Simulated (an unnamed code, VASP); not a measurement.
# Two plane-wave programs on Bi2Te

INCAR

```
PREC = Accurate
ENCUT = 500
EDIFF = 1E-6
ISMEAR = 0
SIGMA = 0.1
LREAL = False
LASPH = True
NELM = 120
ALGO = Normal
ISIF = 2
LWAVE = False
LCHARG = False
NBANDS = 45
GGA_COMPAT = False
```

KPOINTS

```
Automatic mesh
0
Gamma
  8 8 6
```

File POSCAR:

```
Bi2Te
1.0
    4.3990032852      0.0000000000      0.0000000000
    0.0000000000      4.3990032852      0.0000000000
    0.0000000000      0.0000000000     11.3882862793
Bi Te
4 2
Direct
    0.0000000000      0.5000000000      0.1953223806
    0.0000000000      0.5000000000      0.6953223806
    0.5000000000      0.0000000000      0.3046776194
    0.5000000000      0.0000000000      0.8046776194
    0.0000000000      0.0000000000      0.0000000000
    0.5000000000      0.5000000000      0.5000000000
```

Input for the unnamed code:

```yaml
crystal:
  lattice:
    - [4.3990032852, 0.0, 0.0]
    - [0.0, 4.3990032852, 0.0]
    - [0.0, 0.0, 11.3882862793]
  atoms:
    - { symbol: Bi, position: [0.0, 0.5, 0.1953223806] }
    - { symbol: Bi, position: [0.0, 0.5, 0.6953223806] }
    - { symbol: Bi, position: [0.5, 0.0, 0.3046776194] }
    - { symbol: Bi, position: [0.5, 0.0, 0.8046776194] }
    - { symbol: Te, position: [0.0, 0.0, 0.0] }
    - { symbol: Te, position: [0.5, 0.5, 0.5] }
basis:
  ecutwfc: 500
kpoints:
  mp_grid: { grid: [8, 8, 6] }
hamiltonian:
  xc: lda
scf:
  occupations: { method: gaussian, width: 0.1 }
output:
  forces: true
  eigenvalues: true
  stress: true
```

Alike in both runs: task single point; functional LDA; k mesh 8 × 8 × 6; occupations gaussian, width 0.1 eV; no spin polarisation.

|  | VASP | unnamed code |
| --- | --- | --- |
| version | VASP 6.6.1 | unnamed code |
| potentials or method | VASP PAW LDA potentials, release 64 (Bi_d, Te) | scalar-relativistic, plane waves, PAW |
| plane-wave cutoff (eV) | 500 | 500 |
| valence electrons in the cell | 72 | 92 |

The unnamed code gave:

```
gap on the k mesh at the Fermi level (eV)                     : none
pressure (GPa)                                                : -2.5
traceless stress, the component that is largest in VASP (GPa) : -0.16
rms of the force components (eV/Å)                            : 0.006
```

What did VASP give for the same quantities?

gap on the k mesh at the Fermi level (eV): none; pressure (GPa): -2.4; traceless stress, the component that is largest in VASP (GPa): -0.16; rms of the force components (eV/Å): 0.005.

LDA's correlation is that of Perdew and Zunger in VASP and of Perdew and Wang (1992) in the unnamed code. Atom by atom the forces differ by 0.001 eV/Å (rms over components). A gap of «none» marks a metal or a gap that the smearing closes. VASP's potentials hold 72 valence electrons a cell and the unnamed code's 92, so a difference there can come from the potentials and not from the codes.

Spin-orbit coupling is off throughout.

Time and hardware:

|  | unnamed code | VASP |
| --- | --- | --- |
| wall time | 29 s | not given |
| run on | 1 thread | 1 core |
| processor | Intel Xeon 6975P-C (Granite Rapids) | virtual AMD Turin |
| launch command | `dft run input.yaml --threads 1 --pin off --max-ram 3072MiB --backend cpu --events-out ev --progress --plain --runs-dir out` | `mpirun -np 1 vasp_std > vasp.out` |

Each run was timed once on a shared host, so it is rough. A time includes anything else that the run computed. The unnamed code was a development build.
